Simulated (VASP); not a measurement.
# Au (Fm-3m) in VASP: single point with PBEsol

Aim: the single point of Au with PBEsol.

Everything below comes from runs of VASP 6.6.1. Logs are shortened: lines on timing, memory, paths and dates and some standing lists are left out, and cuts for length are marked.

### Step 1. The cell of the first run

Symmetry: Fm-3m, No. 225, cubic system. The conventional cell has a = 4.082 Å, b = 4.082 Å, c = 4.082 Å, α = 90.00°, β = 90.00°, γ = 90.00°. Au (site symmetry m-3m) has 12 Au at 2.89 Å within 3.8 Å.

### Step 2. Single point, PBEsol

INCAR

```
SYSTEM = Au
PREC = Accurate
ENCUT = 500
EDIFF = 1E-6
ISMEAR = -1
SIGMA = 0.05
LREAL = .False.
LASPH = .True.
NELM = 120
ALGO = Normal
ISIF = 2
LWAVE = .False.
LCHARG = .False.
GGA = PS
NBANDS = 12
GGA_COMPAT = .False.
```

KPOINTS

```
regular mesh
0
Gamma
  21 21 21
  0 0 0
```

POSCAR

```
Au
1.0
    0.0000000000      2.0409886240      2.0409886240
    2.0409886240      0.0000000000      2.0409886240
    2.0409886240      2.0409886240      0.0000000000
Au
1
Direct
    0.0000000000      0.0000000000      0.0000000000
```

Potentials or basis: VASP PAW PBE potentials, release 64 (Au).

On the command line:

```
$ cat potpaw_PBE.64/Au/POTCAR > POTCAR
$ mpirun -np 1 vasp_std > vasp.out
```

OUTCAR:

```text
SYSTEM = Au
   PREC = Accurate
   ENCUT = 500
   EDIFF = 1E-6
   ISMEAR = -1
   LREAL = .False.
   LASPH = .True.
   NELM = 120
   ISIF = 2
   GGA = PS

 ion  position               nearest neighbor table
   1  0.000  0.000  0.000-

  LATTYP: Found a face centered cubic cell.
 ALAT       =     4.0819772480

  Lattice vectors:

 A1 = (   0.0000000000,   2.0409886240,   2.0409886240)
 A2 = (   2.0409886240,   0.0000000000,   2.0409886240)
 A3 = (   2.0409886240,   2.0409886240,   0.0000000000)

Analysis of symmetry for initial positions (statically):
=====================================================================
 Subroutine PRICEL returns:
 Original cell was already a primitive cell.

 Routine SETGRP: Setting up the symmetry group for a
 face centered cubic supercell.

 Subroutine GETGRP returns: Found 48 space group operations
 (whereof 48 operations were pure point group operations)
 out of a pool of 48 trial point group operations.

The static configuration has the point symmetry O_h .

Analysis of symmetry for dynamics (positions and initial velocities):
=====================================================================
 Subroutine PRICEL returns:
 Original cell was already a primitive cell.

 Routine SETGRP: Setting up the symmetry group for a
 face centered cubic supercell.

 Subroutine GETGRP returns: Found 48 space group operations
 (whereof 48 operations were pure point group operations)
 out of a pool of 48 trial point group operations.

The dynamic configuration has the point symmetry O_h .

 Subroutine INISYM returns: Found 48 space group operations
 (whereof 48 operations are pure point group operations),
 and found     1 'primitive' translations

----------------------------------------------------------------------------------------

                                     Primitive cell

  volume of cell :      17.0040

  direct lattice vectors                    reciprocal lattice vectors
     0.000000000  2.040988624  2.040988624    -0.244979317  0.244979317  0.244979317
     2.040988624  0.000000000  2.040988624     0.244979317 -0.244979317  0.244979317
     2.040988624  2.040988624  0.000000000     0.244979317  0.244979317 -0.244979317

  length of vectors
     2.886393793  2.886393793  2.886393793     0.424316625  0.424316625  0.424316625

  position of ions in fractional coordinates (direct lattice)
     0.000000000  0.000000000  0.000000000

  ion indices of the primitive-cell ions
   primitive index   ion index
                 1           1

----------------------------------------------------------------------------------------

 KPOINTS: regular mesh

Automatic generation of k-mesh.
 Grid dimensions read from file:
 generate k-points for:   21   21   21

 Generating k-lattice:

  Cartesian coordinates                     Fractional coordinates (reciprocal lattice)
    -0.011665682  0.011665682  0.011665682     0.047619048  0.000000000  0.000000000
     0.011665682 -0.011665682  0.011665682     0.000000000  0.047619048  0.000000000
     0.011665682  0.011665682 -0.011665682     0.000000000  0.000000000  0.047619048

  Length of vectors
     0.020205554  0.020205554  0.020205554

  Shift w.r.t. Gamma in fractional coordinates (k-lattice)
     0.000000000  0.000000000  0.000000000

 Subroutine IBZKPT returns following result:
 ===========================================

 Found    286 irreducible k-points:

 Following reciprocal coordinates:
            Coordinates               Weight
  0.000000  0.000000  0.000000      1.000000
  0.047619  0.000000  0.000000      8.000000
  0.095238  0.000000  0.000000      8.000000
  0.142857  0.000000  0.000000      8.000000
  0.190476  0.000000  0.000000      8.000000
  0.238095  0.000000  0.000000      8.000000
[... 16 lines left out ...]
 -0.428571  0.047619  0.000000     24.000000
 -0.380952  0.047619  0.000000     24.000000
 [... further k-points ...]
   k-points           NKPTS =    286   k-points in BZ     NKDIM =    286   number of bands    NBANDS=     12
   number of dos      NEDOS =    301   number of ions     NIONS =      1
   total plane-waves  NPLWV =  13824
   dimension x,y,z NGX =    24 NGY =   24 NGZ =   24
   dimension x,y,z NGXF=    48 NGYF=   48 NGZF=   48
   ions per type =               1
   NGX,Y,Z   is equivalent  to a cutoff of  13.82, 13.82, 13.82 a.u.
   NGXF,Y,Z  is equivalent  to a cutoff of  27.65, 27.65, 27.65 a.u.
 SYSTEM =  Au
   PREC   = accura    normal or accurate (medium, high low for compatibility)
   ISTART =      0    job   : 0-new  1-cont  2-samecut
   ICHARG =      2    charge: 1-file 2-atom 10-const
   ISPIN  =      1    spin polarized calculation?
   LNONCOLLINEAR =      F non collinear calculations
   LSORBIT =      F    spin-orbit coupling
   LASPH  =      T    aspherical Exc in radial PAW
   ENCUT  =  500.0 eV  36.75 Ry    6.06 a.u.   5.26  5.26  5.26*2*pi/ulx,y,z
   NELM   =    120;   NELMIN=  2; NELMDL= -5     # of ELM steps
   EDIFF  = 0.1E-05   stopping-criterion for ELM
   LREAL  =      F    real-space projection
   EDIFFG = 0.1E-04   stopping-criterion for IOM
   NSW    =      0    number of steps for IOM
   IBRION =     -1    ionic relax: 0-MD 1-quasi-New 2-CG
   NFREE  =      0    steps in history (QN), initial steepest desc. (CG)
   ISIF   =      2    stress and relaxation
   ISYM   =      2    0-nonsym 1-usesym 2-fastsym
   POTIM  = 0.5000    time-step for ionic-motion
   TEBEG  =    0.0;   TEEND  =   0.0 temperature during run
   PSTRESS=    0.0 pullay stress
   NELECT =      11.0000    total number of electrons
   NUPDOWN=      -1.0000    fix difference up-down
   EMIN   =  10.00;   EMAX   =-10.00  energy-range for DOS
   EFERMI =   0.00;   METHOD = LEGACY
   ISMEAR =    -1;   SIGMA  =   0.05  broadening in eV -4-tet -1-fermi 0-gaus
   EFERMI_NEDOS =   21; number of points for ismear=-14 and -15
   IALGO  =     38    algorithm
   IMIX   =      4    mixing-type and parameters
     AMIX     =   0.40;   BMIX     =  1.00
     AMIX_MAG =   1.60;   BMIX_MAG =  1.00
  volume/ion in A,a.u.               =      17.00       114.75
  Fermi-wavevector in a.u.,A,eV,Ry     =   1.415865  2.675597 27.275237  2.004673
  Thomas-Fermi vector in A             =   2.537259
   LORBIT       =      0    0 simple, 1 ext, 2 COOP (PROOUT), +10 PAW based schemes
   GGA     = PS    functional components
   LHFCALC =     F    Hartree Fock is set to
   AEXX    =    0.0000 exact exchange contribution
   IVDW    =     0    specifies the selected vdW correction
   LEPSILON=     F    determine dielectric tensor
   LRPA    =     F    only Hartree local field effects (RPA)
 non-spin polarized calculation
  energy-cutoff  :      500.00
  volume of cell :       17.00
 maximum number of plane-waves:       445
 NGX is ok and might be reduce to    24

 number of electron      11.0000000 magnetization

 Free energy of the ion-electron system (eV)
  ---------------------------------------------------
  ext. energy  EPLUGINS =         0.00000000
  ---------------------------------------------------
  free energy    TOTEN  =        -3.92404171 eV

  energy without entropy =       -3.92127155  energy(sigma->0) =       -3.92265663

 E-fermi :   9.3532     XC(G=0): -12.8987

 val. band max:        9.2659931202   @ k =   0.4762   0.3810   0.0476
 cond. band min:       9.3597042147   @ k =  -0.3810   0.1429   0.0000
 fundamental gap:      0.0937110945
 Fermi energy:         9.3531551652

 k-point     1 :       0.0000    0.0000    0.0000
  band No.  band energies     occupation
      1      -0.6295      2.00000
      2       4.6209      2.00000
      3       4.6209      2.00000
      4       4.6209      2.00000
      5       6.1561      2.00000
      6       6.1561      2.00000
      7      23.8125      0.00000
      8      27.8192      0.00000
      9      27.8192      0.00000
     10      27.8192      0.00000
     11      32.6938      0.00000
     12      37.3794      0.00000

 k-point     2 :       0.0476    0.0000    0.0000
  band No.  band energies     occupation
      1      -0.5499      2.00000
      2       4.5939      2.00000
      3       4.6488      2.00000
      4       4.6488      2.00000
      5       6.1430      2.00000
      6       6.1430      2.00000
      7      23.9090      0.00000
      8      27.2741      0.00000
      9      27.9149      0.00000
     10      27.9149      0.00000
     11      33.1817      0.00000
     12      36.2625      0.00000

 k-point     3 :       0.0952    0.0000    0.0000
  band No.  band energies     occupation
      1      -0.3155      2.00000
      2       4.5221      2.00000
      3       4.7248      2.00000
      4       4.7248      2.00000
      5       6.1126      2.00000
      6       6.1126      2.00000
      7      24.1553      0.00000
      8      26.0682      0.00000
      9      28.1900      0.00000
     10      28.1900      0.00000
     11      33.4316      0.00000
     12      35.6217      0.00000
[... 286 lines left out ...]
 k-point    23 :      -0.4286    0.0476    0.0000
  band No.  band energies     occupation
      1       2.0183      2.00000
      2       4.5785      2.00000
      3       4.6476      2.00000
      4       6.7885      2.00000
      5       7.2120      2.00000
      6       8.2041      2.00000
      7      13.2634      0.00000
      8      23.4223      0.00000
      9      26.0364      0.00000
     10      26.7708      0.00000
     11      33.8972      0.00000
     12      34.1799      0.00000

 k-point    24 :      -0.3810    0.0476    0.0000
  band No.  band energies     occupation
      1       1.9996      2.00000
      2       4.6414      2.00000
      3       4.6999      2.00000
      4       6.2175      2.00000
      5       6.9867      2.00000
      6       7.5878      2.00000
      7      14.8018      0.00000
      8      23.6667      0.00000
      9      26.3079      0.00000
     10      27.4915      0.00000
     11      33.1834      0.00000
     12      33.8013      0.00000

 [... further k-points ...]

------------------------ aborting loop because EDIFF is reached ----------------------------------------

  FORCE on cell =-STRESS in cart. coord.  units (eV):
  Direction    XX          YY          ZZ          XY          YZ          ZX
  --------------------------------------------------------------------------------------
  -------------------------------------------------------------------------------------
  Total       -0.0309307     -0.0309307     -0.0309307      0.0000000      0.0000000     -0.0000000
  in kB       -2.9143928     -2.9143928     -2.9143928      0.0000000      0.0000000     -0.0000000
  external PRESSURE =      -2.9143928 kB  Pullay stress =       0.0000000 kB

 VOLUME and BASIS-vectors are now :
 -----------------------------------------------------------------------------
  energy-cutoff  :      500.00
  volume of cell :       17.00
      direct lattice vectors                 reciprocal lattice vectors
     0.000000000  2.040988624  2.040988624    -0.244979317  0.244979317  0.244979317
     2.040988624  0.000000000  2.040988624     0.244979317 -0.244979317  0.244979317
     2.040988624  2.040988624  0.000000000     0.244979317  0.244979317 -0.244979317

 POSITION                                       TOTAL-FORCE (eV/Angst)
 -----------------------------------------------------------------------------------
      0.00000      0.00000      0.00000         0.000000      0.000000     -0.000000
 -----------------------------------------------------------------------------------
    total drift:                               -0.000000     -0.000000     -0.000000

  FREE ENERGIE OF THE ION-ELECTRON SYSTEM (eV)
  ---------------------------------------------------
  free  energy   TOTEN  =        -3.9240417136 eV

  energy  without entropy=       -3.9212715451  energy(sigma->0) =       -3.92265663
```

It took 24 s on 1 thread of Intel Xeon (Emerald Rapids), shared host; peak memory 0.18 GiB.

Results:

* Free energy: -3.9240 eV
* Pressure: -0.3 GPa
* Band gap on the k mesh: zero (an odd number of electrons rules out a gap without spin polarisation)

Caveat: the PAW data sets were made with another functional, which shifts forces and pressure a little; spin-orbit coupling is left out, which moves the levels of the heavy elements.

The gap in the log of VASP goes by the Fermi energy; the results here count the filled bands.